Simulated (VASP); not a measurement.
# GaSb in VASP: a series of runs

Runs on GaSb. Level: PBE+D3(BJ). Tasks: single point.

Program: VASP 6.6.1. These are calculated values, not measurements. Logs are shortened: lines on timing, memory, paths and dates and some standing lists are left out, and cuts for length are marked.

### 1 The cell of the first run

The cell holds a slab with vacuum, 4 atoms: a = 4.349 Å, b = 4.349 Å, c = 18.910 Å, α = 90.00°, β = 90.00°, γ = 120.00°.

### 2 Single point, PBE+D3(BJ)

Contents of INCAR:

```
PREC     = Accurate       # precision mode
ENCUT    = 400            # plane-wave cutoff, eV
EDIFF    = 1E-6           # SCF threshold, eV
ISMEAR   = 0              # smearing method
SIGMA    = 0.05           # smearing width, eV
LREAL    = F              # projectors in reciprocal space
LASPH    = T              # aspherical terms in the spheres
NELM     = 120            # most SCF steps
ALGO     = Normal         # electronic algorithm
ISIF     = 2              # what is computed and relaxed
LWAVE    = F              # write WAVECAR
LCHARG   = F              # write CHGCAR
LDIPOL   = T            
IDIPOL   = 3            
DIPOL    = 0.5 0.5 0.400
GGA      = PE             # functional
IVDW     = 12             # dispersion correction
NBANDS   = 26             # bands
GGA_COMPAT= F            
NELMDL   = -8
```

Contents of KPOINTS:

```
Automatic mesh
0
Gamma
  6 6 1
```

Contents of POSCAR:

```
GaSb
1.0
    4.3491655765      0.0000000000      0.0000000000
   -2.1745827882      3.7664878745      0.0000000000
    0.0000000000      0.0000000000     18.9102903910
Ga Sb
2 2
Direct
    0.3333333333      0.6666666667      0.2752546411
    0.0000000000      1.0000000000      0.5610855345
    0.6666666667      0.3333333333      0.2379656741
    0.3333333333      0.6666666667      0.5237965674
```

Potentials or basis: VASP PAW PBE potentials, release 64 (Ga_d, Sb).

Launch:

```sh
> cat potpaw_PBE.64/Ga_d/POTCAR potpaw_PBE.64/Sb/POTCAR > POTCAR
> mpirun -np 1 vasp_std > vasp.out
```

OUTCAR:

```text
PREC = Accurate
   ENCUT = 400
   EDIFF = 1E-6
   ISMEAR = 0
   LREAL = F
   LASPH = T
   NELM = 120
   ISIF = 2
   GGA = PE
   IVDW = 12
   NELMDL = -8
 IVDW          = 12

 ion  position               nearest neighbor table
   1  0.333  0.667  0.275-   3 2.61   3 2.61   3 2.61
   2  0.000  0.000  0.561-   4 2.61   4 2.61   4 2.61
   3  0.667  0.333  0.238-   1 2.61   1 2.61   1 2.61
   4  0.333  0.667  0.524-   2 2.61   2 2.61   2 2.61

  LATTYP: Found a hexagonal cell.
 ALAT       =     4.3491655765
 C/A-ratio  =     4.3480272384

  Lattice vectors:

 A1 = (   4.3491655765,   0.0000000000,   0.0000000000)
 A2 = (  -2.1745827882,   3.7664878745,   0.0000000000)
 A3 = (   0.0000000000,   0.0000000000,  18.9102903910)

Analysis of symmetry for initial positions (statically):
=====================================================================
 Subroutine PRICEL returns:
 Original cell was already a primitive cell.

 Routine SETGRP: Setting up the symmetry group for a
 hexagonal supercell.

 Subroutine GETGRP returns: Found  6 space group operations
 (whereof  6 operations were pure point group operations)
 out of a pool of 24 trial point group operations.

The static configuration has the point symmetry C_3v.

Analysis of symmetry for dynamics (positions and initial velocities):
=====================================================================
 Subroutine PRICEL returns:
 Original cell was already a primitive cell.

 Routine SETGRP: Setting up the symmetry group for a
 hexagonal supercell.

 Subroutine GETGRP returns: Found  6 space group operations
 (whereof  6 operations were pure point group operations)
 out of a pool of 24 trial point group operations.

The dynamic configuration has the point symmetry C_3v.

 Subroutine INISYM returns: Found  6 space group operations
 (whereof  6 operations are pure point group operations),
 and found     1 'primitive' translations

----------------------------------------------------------------------------------------

                                     Primitive cell

  volume of cell :     309.7710

  direct lattice vectors                    reciprocal lattice vectors
     4.349165576  0.000000000  0.000000000     0.229929163  0.132749664  0.000000000
    -2.174582788  3.766487875  0.000000000     0.000000000  0.265499328  0.000000000
     0.000000000  0.000000000 18.910290391     0.000000000  0.000000000  0.052881261

  length of vectors
     4.349165576  4.349165576 18.910290391     0.265499328  0.265499328  0.052881261

  position of ions in fractional coordinates (direct lattice)
     0.333333333  0.666666667  0.275254641
     0.000000000  0.000000000  0.561085535
     0.666666667  0.333333333  0.237965674
     0.333333333  0.666666667  0.523796567

  ion indices of the primitive-cell ions
   primitive index   ion index
                 1           1
                 2           2
                 3           3
                 4           4

----------------------------------------------------------------------------------------

 KPOINTS: Automatic mesh

Automatic generation of k-mesh.
 Grid dimensions read from file:
 generate k-points for:    6    6    1

 Generating k-lattice:

  Cartesian coordinates                     Fractional coordinates (reciprocal lattice)
     0.038321527  0.022124944  0.000000000     0.166666667  0.000000000  0.000000000
     0.000000000  0.044249888  0.000000000     0.000000000  0.166666667  0.000000000
     0.000000000  0.000000000  0.052881261     0.000000000  0.000000000  1.000000000

  Length of vectors
     0.044249888  0.044249888  0.052881261

  Shift w.r.t. Gamma in fractional coordinates (k-lattice)
     0.000000000  0.000000000  0.000000000

 Subroutine IBZKPT returns following result:
 ===========================================

 Found      7 irreducible k-points:

 Following reciprocal coordinates:
            Coordinates               Weight
  0.000000  0.000000  0.000000      1.000000
  0.166667 -0.000000  0.000000      6.000000
  0.333333  0.000000  0.000000      6.000000
  0.500000 -0.000000  0.000000      3.000000
  0.166667  0.166667  0.000000      6.000000
  0.333333  0.166667  0.000000     12.000000
  0.333333  0.333333  0.000000      2.000000
   k-points           NKPTS =      7   k-points in BZ     NKDIM =      7   number of bands    NBANDS=     26
   number of dos      NEDOS =    301   number of ions     NIONS =      4
   total plane-waves  NPLWV =  98784
   dimension x,y,z NGX =    28 NGY =   28 NGZ =  126
   dimension x,y,z NGXF=    56 NGYF=   56 NGZF=  252
   ions per type =               2   2
   NGX,Y,Z   is equivalent  to a cutoff of  10.70, 10.70, 11.08 a.u.
   NGXF,Y,Z  is equivalent  to a cutoff of  21.41, 21.41, 22.15 a.u.
 SYSTEM =  unknown system
   PREC   = accura    normal or accurate (medium, high low for compatibility)
   ISTART =      0    job   : 0-new  1-cont  2-samecut
   ICHARG =      2    charge: 1-file 2-atom 10-const
[... 37 lines left out ...]
 non-spin polarized calculation
 Gauss-broadening in eV      SIGMA  =   0.05
  energy-cutoff  :      400.00
  volume of cell :      309.77
 maximum number of plane-waves:      5661
   NGX = 15   NGY = 15   NGZ = 61

 number of electron      36.0000036 magnetization

 dipolmoment           0.000000      0.000000     -0.100559 electrons x Angstroem

 Free energy of the ion-electron system (eV)
  ---------------------------------------------------
  ext. energy  EPLUGINS =         0.00000000
  ---------------------------------------------------
  free energy    TOTEN  =       -13.18646549 eV

  energy without entropy =      -13.18646542  energy(sigma->0) =      -13.18646545

 E-fermi :  -1.0451     XC(G=0):  -4.3464

 val. band max:       -1.2090673789   @ k =   0.0000   0.0000   0.0000
 cond. band min:      -0.8862457413   @ k =   0.0000   0.0000   0.0000
 fundamental gap:      0.3228216376
 Fermi energy:        -1.0450789532

 k-point     1 :       0.0000    0.0000    0.0000
  band No.  band energies     occupation
      1     -16.3943      2.00000
      2     -16.3391      2.00000
      3     -16.3391      2.00000
      4     -16.2743      2.00000
      5     -16.2743      2.00000
      6     -15.7908      2.00000
[... 18 lines left out ...]
     25       3.0043      0.00000
     26       3.0043      0.00000

 k-point     2 :       0.1667   -0.0000    0.0000
  band No.  band energies     occupation
      1     -16.3899      2.00000
      2     -16.3430      2.00000
      3     -16.3392      2.00000
      4     -16.2768      2.00000
      5     -16.2701      2.00000
      6     -15.7864      2.00000
[... 18 lines left out ...]
     25       3.2835      0.00000
     26       3.3366      0.00000

 k-point     3 :       0.3333    0.0000    0.0000
  band No.  band energies     occupation
      1     -16.3806      2.00000
      2     -16.3513      2.00000
      3     -16.3397      2.00000
      4     -16.2819      2.00000
      5     -16.2614      2.00000
      6     -15.7772      2.00000
[... 18 lines left out ...]
     25       4.4759      0.00000
     26       4.7360      0.00000

 k-point     4 :       0.5000   -0.0000    0.0000
  band No.  band energies     occupation
      1     -16.3753      2.00000
      2     -16.3561      2.00000
      3     -16.3399      2.00000
      4     -16.2844      2.00000
      5     -16.2569      2.00000
      6     -15.7720      2.00000
[... 18 lines left out ...]
     25       4.9808      0.00000
     26       5.0529      0.00000

 k-point     5 :       0.1667    0.1667    0.0000
  band No.  band energies     occupation
      1     -16.3827      2.00000
      2     -16.3489      2.00000
      3     -16.3400      2.00000
      4     -16.2803      2.00000
      5     -16.2640      2.00000
      6     -15.7793      2.00000
[... 18 lines left out ...]
     25       3.5578      0.00000
     26       4.1066      0.00000

 k-point     6 :       0.3333    0.1667    0.0000
  band No.  band energies     occupation
      1     -16.3739      2.00000
      2     -16.3561      2.00000
      3     -16.3409      2.00000
      4     -16.2836      2.00000
      5     -16.2582      2.00000
      6     -15.7706      2.00000
[... 18 lines left out ...]
     25       4.1562      0.00000
     26       4.8556      0.00000

 k-point     7 :       0.3333    0.3333    0.0000
  band No.  band energies     occupation
      1     -16.3671      2.00000
      2     -16.3612      2.00000
      3     -16.3421      2.00000
      4     -16.2840      2.00000
      5     -16.2573      2.00000
      6     -15.7636      2.00000
[... 18 lines left out ...]
     25       4.7153      0.00000
     26       4.9951      0.00000

------------------------ aborting loop because EDIFF is reached ----------------------------------------

 vacuum level on the upper side and lower side of the slab       (xc-potential included)        -0.647         0.439

 Edisp (eV)   -0.67558

 E8    (eV) :    -0.3226

  FORCE on cell =-STRESS in cart. coord.  units (eV):
  Direction    XX          YY          ZZ          XY          YZ          ZX
  --------------------------------------------------------------------------------------
  -------------------------------------------------------------------------------------
  Total      -0.10113    -0.10113    -0.70771    -0.00000    -0.00000     0.00000
  in kB      -0.52307    -0.52307    -3.66039    -0.00000    -0.00000     0.00000
  external pressure =       -1.57 kB  Pullay stress =        0.00 kB

 VOLUME and BASIS-vectors are now :
 -----------------------------------------------------------------------------
  energy-cutoff  :      400.00
  volume of cell :      309.77
      direct lattice vectors                 reciprocal lattice vectors
     4.349165576  0.000000000  0.000000000     0.229929163  0.132749664  0.000000000
    -2.174582788  3.766487875  0.000000000     0.000000000  0.265499328  0.000000000
     0.000000000  0.000000000 18.910290391     0.000000000  0.000000000  0.052881261

 POSITION                                       TOTAL-FORCE (eV/Angst)
 -----------------------------------------------------------------------------------
     -0.00000      2.51099      5.20515         0.000000      0.000000      0.105566
      0.00000      0.00000     10.61029         0.000000     -0.000000     -0.002207
      2.17458      1.25550      4.50000        -0.000000     -0.000000      0.014258
     -0.00000      2.51099      9.90515        -0.000000      0.000000     -0.117618
 -----------------------------------------------------------------------------------
    total drift:                               -0.000002     -0.000000      0.001757

  FREE ENERGIE OF THE ION-ELECTRON SYSTEM (eV)
  ---------------------------------------------------
  free  energy   TOTEN  =       -13.8620417724 eV

  energy  without entropy=      -13.8620417064  energy(sigma->0) =      -13.86204174

 vacuum level on the upper side and lower side of the slab         2.698         3.817
```

It took 68 s on 1 thread of Intel Xeon Platinum 8259CL at 2.50GHz (Skylake/Cascade Lake), shared host; peak memory 0.3 GiB.

Results:

| Item | Value |
| --- | --- |
| Free energy | -13.8620 eV |
| Largest force | 0.118 eV/Å |
| Band gap on the k mesh | 0.32 eV, direct |
| Dispersion energy per atom | -0.169 eV |

Forces in eV/Å, atoms in the order of the input:
```
Ga   0.000  0.000  0.106
Ga   0.000  0.000 -0.002
Sb   0.000  0.000  0.014
Sb   0.000  0.000 -0.118
```

Caveat: spin-orbit coupling is left out, which moves the levels of the heavy elements.

### 3 Single point, PBE+D3(BJ)

Contents of INCAR:

```
SYSTEM = GaSb
PREC = Accurate
ENCUT = 400
EDIFF = 1E-6
ISMEAR = 0
SIGMA = 0.05
LREAL = .False.
LASPH = .True.
NELM = 120
ALGO = Normal
ISIF = 2
LWAVE = .False.
LCHARG = .False.
LDIPOL = .True.
IDIPOL = 3
DIPOL = 0.5 0.5 0.375
GGA = PE
IVDW = 12
NBANDS = 26
GGA_COMPAT = .False.
NELMDL = -8
```

Contents of KPOINTS:

```
Automatic mesh
0
Gamma
  6 6 1
  0 0 0
```

Contents of POSCAR:

```
GaSb
1.0
    4.3491655765      0.0000000000      0.0000000000
   -2.1745827882      3.7664878745      0.0000000000
    0.0000000000      0.0000000000     18.9102903910
Ga Sb
2 2
Direct
    0.3333333333      0.6666666667      0.2752546411
    0.0000000000      1.0000000000      0.5119059618
    0.6666666667      0.3333333333      0.2379656741
    0.3333333333      0.6666666667      0.4746169948
```

Potentials or basis: VASP PAW PBE potentials, release 64 (Ga_d, Sb).

Launch:

```sh
> cat potpaw_PBE.64/Ga_d/POTCAR potpaw_PBE.64/Sb/POTCAR > POTCAR
> mpirun -np 1 vasp_std > vasp.out
```

It took 72 s on 1 thread of Intel Xeon Platinum 8259CL at 2.50GHz (Skylake/Cascade Lake), shared host; peak memory 0.3 GiB.

It converged, with:

```yaml
Free_energy: -14.0526 eV
Largest_force: 0.318 eV/Å
Band_gap_on_the_k_mesh: 0.21 eV, direct
Dispersion_energy_per_atom: -0.192 eV
```

Forces in eV/Å, atoms in the order of the input:
```
Ga   0.000  0.000  0.310
Ga   0.000  0.000  0.005
Sb   0.000  0.000  0.004
Sb   0.000  0.000 -0.318
```

Levels at points of the mesh, in eV from the valence-band top:
| k point | band 14 | band 15 | band 16 | band 17 | band 18 | band 19 | band 20 | band 21 | band 22 | band 23 |
| --- | --- | --- | --- | --- | --- | --- | --- | --- | --- | --- |
| (0.00, 0.00, 0.00) | -2.28 | -0.76 | -0.76 | 0.00 | 0.00 | 0.21 | 0.92 | 2.10 | 3.46 | 3.46 |
| (0.50, 0.00, 0.00) | -5.75 | -2.10 | -1.54 | -1.34 | -0.63 | 0.62 | 1.41 | 1.53 | 2.38 | 5.11 |

Caveat: spin-orbit coupling is left out, which moves the levels of the heavy elements.

### 4 Single point, PBE+D3(BJ)

Contents of INCAR:

```
PREC = Accurate
ENCUT = 400
EDIFF = 1E-6
ISMEAR = 0
SIGMA = 0.05
LREAL = False
LASPH = True
NELM = 120
ALGO = Normal
ISIF = 2
LWAVE = False
LCHARG = False
LDIPOL = True
IDIPOL = 3
DIPOL = 0.5 0.5 0.389
GGA = PE
IVDW = 12
NBANDS = 26
GGA_COMPAT = False
NELMDL = -8
```

Contents of KPOINTS:

```
Automatic mesh
0
Gamma
  6 6 1
```

Contents of POSCAR:

```
GaSb
1.0
    4.3491655765      0.0000000000      0.0000000000
   -2.1745827882      3.7664878745      0.0000000000
    0.0000000000      0.0000000000     18.9102903910
Ga Sb
2 2
Direct
    0.3333333333      0.6666666667      0.2752546411
    0.0000000000      1.0000000000      0.5399330301
    0.6666666667      0.3333333333      0.2379656741
    0.3333333333      0.6666666667      0.5026440630
```

Launch:

```sh
> cat potpaw_PBE.64/Ga_d/POTCAR potpaw_PBE.64/Sb/POTCAR > POTCAR
> mpirun -np 1 vasp_std > vasp.out
```

Run time: 68 s. Hardware: 1 thread of Intel Xeon Platinum 8259CL at 2.50GHz (Skylake/Cascade Lake), shared host; peak memory 0.3 GiB.

It converged, with:

* Free energy: -13.9221 eV
* Largest force: 0.179 eV/Å
* Band gap on the k mesh: 0.27 eV, direct
* Dispersion energy per atom: -0.177 eV

Forces on the atoms (eV/Å):
```
Ga   0.000  0.000  0.165
Ga   0.000  0.000 -0.007
Sb   0.000  0.000  0.020
Sb   0.000  0.000 -0.179
```

Levels at points of the mesh, in eV from the valence-band top:
| k point | band 14 | band 15 | band 16 | band 17 | band 18 | band 19 | band 20 | band 21 | band 22 | band 23 |
| --- | --- | --- | --- | --- | --- | --- | --- | --- | --- | --- |
| (0.00, 0.00, 0.00) | -2.43 | -0.67 | -0.67 | 0.00 | 0.00 | 0.27 | 0.92 | 2.16 | 3.55 | 3.55 |
| (0.50, 0.00, 0.00) | -5.74 | -2.00 | -1.34 | -1.32 | -0.60 | 0.64 | 1.32 | 1.63 | 2.33 | 5.07 |

Caveat: spin-orbit coupling is left out, which moves the levels of the heavy elements.

### 5 Single point, PBE+D3(BJ)

Contents of INCAR:

```
PREC     = Accurate       # precision mode
ENCUT    = 400            # plane-wave cutoff, eV
EDIFF    = 1E-6           # SCF threshold, eV
ISMEAR   = 0              # smearing method
SIGMA    = 0.05           # smearing width, eV
LREAL    = False          # projectors in reciprocal space
LASPH    = True           # aspherical terms in the spheres
NELM     = 120            # most SCF steps
ALGO     = Normal         # electronic algorithm
ISIF     = 2              # what is computed and relaxed
LWAVE    = False          # write WAVECAR
LCHARG   = True           # write CHGCAR
LDIPOL   = True         
IDIPOL   = 3            
DIPOL    = 0.5 0.5 0.415
GGA      = PE             # functional
IVDW     = 12             # dispersion correction
LELF     = True           # ELF
LVHAR    = True         
LVACPOTAV= True         
NBANDS   = 26             # bands
GGA_COMPAT= False        
NELMDL   = -8
```

Contents of KPOINTS:

```
regular mesh
0
Gamma
  6 6 1
```

Contents of POSCAR:

```
GaSb
1.0
    4.3491655765      0.0000000000      0.0000000000
   -2.1745827882      3.7664878745      0.0000000000
    0.0000000000      0.0000000000     18.9102903910
Ga Sb
2 2
Direct
    0.3333333333      0.6666666667      0.2752546411
    0.0000000000      1.0000000000      0.5928142910
    0.6666666667      0.3333333333      0.2379656741
    0.3333333333      0.6666666667      0.5555253240
```

Launch:

```sh
> cat potpaw_PBE.64/Ga_d/POTCAR potpaw_PBE.64/Sb/POTCAR > POTCAR
> mpirun -np 1 vasp_std > vasp.out
```

It took 68 s on 1 thread of Intel Xeon Platinum 8259CL at 2.50GHz (Skylake/Cascade Lake), shared host; peak memory 0.3 GiB.

The run converged. Its results:

* Free energy: -13.8088 eV
* Largest force: 0.070 eV/Å
* Band gap on the k mesh: 0.38 eV, direct
* Dispersion energy per atom: -0.160 eV

Forces on the atoms (eV/Å):
```
Ga   0.000  0.000  0.062
Ga   0.000  0.000  0.006
Sb   0.000  0.000  0.002
Sb   0.000  0.000 -0.070
```

Levels at points of the mesh, in eV from the valence-band top:
```csv
k point,band 14,band 15,band 16,band 17,band 18,band 19,band 20,band 21,band 22,band 23
"(0.00, 0.00, 0.00)",-2.51,-0.54,-0.54,0.00,0.00,0.38,0.92,2.30,3.25,3.67
"(0.50, 0.00, 0.00)",-5.74,-1.88,-1.34,-1.13,-0.58,0.74,1.28,1.76,2.30,5.10
```

Caveat: spin-orbit coupling is left out, which moves the levels of the heavy elements.

### 6 Single point, PBE+D3(BJ)

Contents of INCAR:

```
PREC = Accurate ; ENCUT = 400
EDIFF = 1E-6 ; ISMEAR = 0
SIGMA = 0.05 ; LREAL = False
LASPH = True ; NELM = 120
ALGO = Normal ; ISIF = 2
LWAVE = False ; LCHARG = False
LDIPOL = True ; IDIPOL = 3
DIPOL = 0.5 0.5 0.368 ; GGA = PE
IVDW = 12 ; NBANDS = 26
GGA_COMPAT = False ; NELMDL = -8
```

Contents of KPOINTS:

```
Automatic mesh
0
Gamma
  6 6 1
```

Contents of POSCAR:

```
GaSb
1.0
    4.3491655765      0.0000000000      0.0000000000
   -2.1745827882      3.7664878745      0.0000000000
    0.0000000000      0.0000000000     18.9102903910
Ga Sb
2 2
Direct
    0.3333333333      0.6666666667      0.2752546411
    0.0000000000      1.0000000000      0.4976280214
    0.6666666667      0.3333333333      0.2379656741
    0.3333333333      0.6666666667      0.4603390543
```

Potentials or basis: VASP PAW PBE potentials, release 64 (Ga_d, Sb).

Launch:

```sh
> cat potpaw_PBE.64/Ga_d/POTCAR potpaw_PBE.64/Sb/POTCAR > POTCAR
> mpirun -np 1 vasp_std > vasp.out
```

Run time: 69 s. Hardware: 1 thread of Intel Xeon Platinum 8259CL at 2.50GHz (Skylake/Cascade Lake), shared host; peak memory 0.3 GiB.

Results (log left out):

```
Free energy                : -14.1458 eV
Largest force              : 0.408 eV/Å
Band gap on the k mesh     : 0.19 eV, direct
Dispersion energy per atom : -0.200 eV
```

Forces on the atoms (eV/Å):
```
Ga   0.000  0.000  0.408
Ga   0.000  0.000  0.031
Sb   0.000  0.000 -0.035
Sb   0.000  0.000 -0.404
```

Levels at points of the mesh, in eV from the valence-band top:
```tsv
k point	band 16	band 17	band 18	band 19	band 20	band 21
(0.00, 0.00, 0.00)	-0.81	0.00	0.00	0.19	0.92	2.09
(0.50, 0.00, 0.00)	-1.70	-1.33	-0.66	0.65	1.46	1.54
```

Caveat: spin-orbit coupling is left out, which moves the levels of the heavy elements.
